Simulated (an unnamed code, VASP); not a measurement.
BaF2 in VASP and in the unnamed code

The input INCAR:

```
PREC = Accurate
ENCUT = 600
EDIFF = 1E-6
ISMEAR = 0
SIGMA = 0.05
LREAL = False
LASPH = True
NELM = 120
ALGO = Normal
ISIF = 2
LWAVE = False
LCHARG = False
GGA = PE
NBANDS = 19
GGA_COMPAT = False
```

Contents of KPOINTS:

```
regular mesh
0
Gamma
  6 6 6
```

File POSCAR:

```
BaF2
1.0
    0.0000000000      3.1000500000      3.1000500000
    3.1000500000      0.0000000000      3.1000500000
    3.1000500000      3.1000500000      0.0000000000
Ba F
1 2
Direct
   -0.0725794745     -0.0725794745      0.0725794745
    0.2500000000      0.2500000000      0.2500000000
    0.7500000000      0.7500000000      0.7500000000
```

Input for the unnamed code:

```yaml
crystal:
  lattice:
    - [0.0, 3.10005, 3.10005]
    - [3.10005, 0.0, 3.10005]
    - [3.10005, 3.10005, 0.0]
  atoms:
    - { symbol: Ba, position: [-0.0725794745, -0.0725794745, 0.0725794745] }
    - { symbol: F, position: [0.25, 0.25, 0.25] }
    - { symbol: F, position: [0.75, 0.75, 0.75] }
basis:
  ecutwfc: 420
kpoints:
  mp_grid: { grid: [6, 6, 6] }
hamiltonian:
  xc: pbe
scf:
  occupations: { method: gaussian, width: 0.05 }
output:
  forces: true
  stress: true
  eigenvalues: true
```

Alike in both runs: task single point; functional PBE; k mesh 6 × 6 × 6; occupations gaussian, width 0.05 eV; no spin polarisation.

|  | VASP | unnamed code |
| --- | --- | --- |
| version | VASP 6.6.1 | unnamed code |
| potentials or method | VASP PAW PBE potentials, release 64 (Ba_sv, F), cutoff 600 eV | scalar-relativistic, plane waves, PAW |
| valence electrons in the cell | 24 | 24 |

VASP gave:

- gap on the k mesh at the Fermi level (eV): 6.68
- least direct gap on the mesh (eV): 6.82
- pressure (GPa): 7.1
- traceless stress, the component that is largest in VASP (GPa): -2.59
- rms of the force components (eV/Å): 0.779

**Question.** What did the unnamed code give for the same quantities?

**Answer.** gap on the k mesh at the Fermi level (eV): 6.73; least direct gap on the mesh (eV): 6.90; pressure (GPa): 5.6; traceless stress, the component that is largest in VASP (GPa): -2.09; rms of the force components (eV/Å): 0.665.

Atom by atom the forces differ by 0.114 eV/Å (rms over components). With one functional, cell and mesh, what is left measures potentials, basis and numerics.

Spin-orbit coupling is off throughout.

Cost of the runs:

|  | VASP | unnamed code |
| --- | --- | --- |
| wall time | not given | 2.5 s |
| run on | 1 core | 1 thread |
| processor | Intel Xeon 8259CL | Arm Neoverse V2 |
| launch command | `mpirun -np 1 vasp_std > vasp.out` | `dft run input.yaml --threads 1 --pin off --max-ram 2560MiB --backend cpu --events-out ev --progress --plain --runs-dir out` |

Each run was timed once on a host shared with other jobs, which can slow it. A run may also have computed things that aren't shown. The unnamed code was a development build.
